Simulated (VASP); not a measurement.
The system is NaF.

```
Na F
1.0
     0.00000    2.31500    2.31500
     2.31500    0.00000    2.31500
     2.31500    2.31500    0.00000
Na F
1 1
Cartesian
  0.0000 0.0000 0.0000
  2.3150 2.3150 2.3150
```

| Item | Value |
| --- | --- |
| Program | VASP 6.6.1 |
| Task | relaxation of cell and atoms |
| Functional | PBE |
| Potentials or basis | VASP PAW PBE potentials, release 64 (Na_pv, F) |
| Cutoff | 600 eV |
| k mesh | 8 × 8 × 8 |
| Occupations | gaussian, width 0.02 eV |
| Spin | no spin polarisation |

At the start: pressure 2.1 GPa; volume 12.41 Å³/atom.

Where does the relaxation end?

Over 4 steps the energy falls by 3.3 meV/atom and the volume is 12.94 Å³/atom (+4.3 %); space group Fm-3m (No. 225, to 0.1 Å) before and after.

Step by step:
```
step  energy change (eV)  largest force (eV/Å)  pressure (GPa)  volume (Å³)
   1              0.0000                0.0000            2.06        24.81
   2             -0.0052                0.0000            0.88        25.39
   3             -0.0065                0.0000           -0.08        25.92
   4             -0.0065                0.0000            0.01        25.88
```

Final structure:
```cif
data_structure
_symmetry_space_group_name_H-M 'P 1'
_symmetry_Int_Tables_number 1
_cell_length_a 3.3200
_cell_length_b 3.3200
_cell_length_c 3.3200
_cell_angle_alpha 60.000
_cell_angle_beta 60.000
_cell_angle_gamma 60.000
_cell_volume 25.88
loop_
_atom_site_label
_atom_site_type_symbol
_atom_site_fract_x
_atom_site_fract_y
_atom_site_fract_z
_atom_site_occupancy
Na1 Na 0.00000 0.00000 0.00000 1
F1 F 0.50000 0.50000 0.50000 1
```

Run time: the PBE cell relaxation behind this (2 atoms in its input) took 21 s (wall time) on one MPI rank of Intel Xeon (Emerald Rapids). The command was `mpirun -np 1 vasp_std > vasp.out`. The host was shared with other jobs.
